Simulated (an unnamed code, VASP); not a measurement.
## Two plane-wave programs on Y4N

```xyz
5
Lattice="4.7469 0.0000 0.0000 0.0000 4.7469 0.0000 0.0000 0.0000 4.7469" Properties=species:S:1:pos:R:3 pbc="T T T"
Y     0.0000    0.0000    0.0000
Y     2.3734    2.3734    0.0000
Y     2.3734    0.0000    2.3734
Y     0.0000    2.3734    2.3734
N     2.3734    2.3734    2.3734
```

Change from the starting cell: species swapped into the Ni4N type (Pm-3m, No. 221).

Alike in both runs: task relaxation of cell and atoms; functional PBE; k mesh 4 × 4 × 4; occupations gaussian, width 0.1 eV; no spin polarisation.

|  | VASP | unnamed code |
| --- | --- | --- |
| version | VASP 6.6.1 | unnamed code |
| potentials or method | VASP PAW PBE potentials, release 64 (Y_sv, N), cutoff 600 eV | scalar-relativistic, plane waves, PAW |
| valence electrons in the cell | 49 | 49 |

|  | VASP | unnamed code | unnamed code less VASP |
| --- | --- | --- | --- |
| gap on the k mesh at the Fermi level, each at its own relaxed structure (eV) | none | none | - |
| relaxed volume (Å³/atom) | 24.70 | 24.68 | -0.023 |
| relaxed length of the cell vector where the two differ most in proportion (Å) | 4.980 | 4.978 | -0.0015 |

A gap of «none» marks a metal or a gap that the smearing closes.

Noted on VASP's run: the volume moved by over 15 %.

Time and hardware:

- unnamed code: 6.5 s of wall time on 1 thread of an Intel Xeon Platinum 8375C (Ice Lake), started by `dft run input.yaml --threads 1 --pin off --max-ram 2048MiB --backend cpu --events-out ev --progress --plain --runs-dir out`.

Each run was timed once on a shared host, so it is rough. The unnamed code's time covers its whole relaxation, of 3 steps. The unnamed code was a development build.
